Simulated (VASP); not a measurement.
Runs of VASP 6.6.1 on TiSi2. The structure is that of space group Cmcm (No. 63), or close to it. The cells are those of the table. 

```csv
cell,gap on the mesh (eV),pressure (GPa),largest force (eV/Å)
"a = 7.191, b = 7.191, c = 3.672 Å, angles 90.0, 90.0, 150.7°, 6 atoms",none,-9.0,0.19
"a = 6.893, b = 6.893, c = 3.723 Å, angles 90.0, 90.0, 148.9°, 6 atoms",none,(a),0.26
"a = 7.275, b = 7.275, c = 3.578 Å, angles 90.0, 90.0, 151.8°, 6 atoms",none,-4.1,0.36
"a = 7.550, b = 7.550, c = 3.575 Å, angles 90.0, 90.0, 152.9°, 6 atoms",none,(b),0.61
"a = 7.009, b = 7.009, c = 3.579 Å, angles 90.0, 90.0, 150.7°, 6 atoms",none,0.0,0.01
```

Alike in all rows: task single point; level PBE; potentials or basis VASP PAW PBE potentials, release 64 (Ti_sv, Si); no spin polarisation; k mesh 12 × 12 × 12; cutoff (eV) 520; smearing gaussian 0.15 eV.

Q: Estimate the missing entries.

A: (a) -7.6; (b) -7.1.

Caveats: the cell stands under tension (at least some runs); the stress differs along the axes, from -12 to 0 GPa (at least some runs); the stress differs along the axes, from -8 to -2 GPa (at least some runs); the stress differs along the axes, from -14 to -3 GPa (at least some runs).

A gap of «none» marks levels without a gap at the run's occupations.

Cost: 5 timed runs behind this (PBE single point; inputs of 6 atoms) took 11 to 52 min of wall time each (median 30 min), on one MPI rank of various AMD EPYC and Intel Xeon processors. Launch command: `mpirun -np 1 vasp_std > vasp.out`. The hosts were shared with other jobs, which can slow a run.
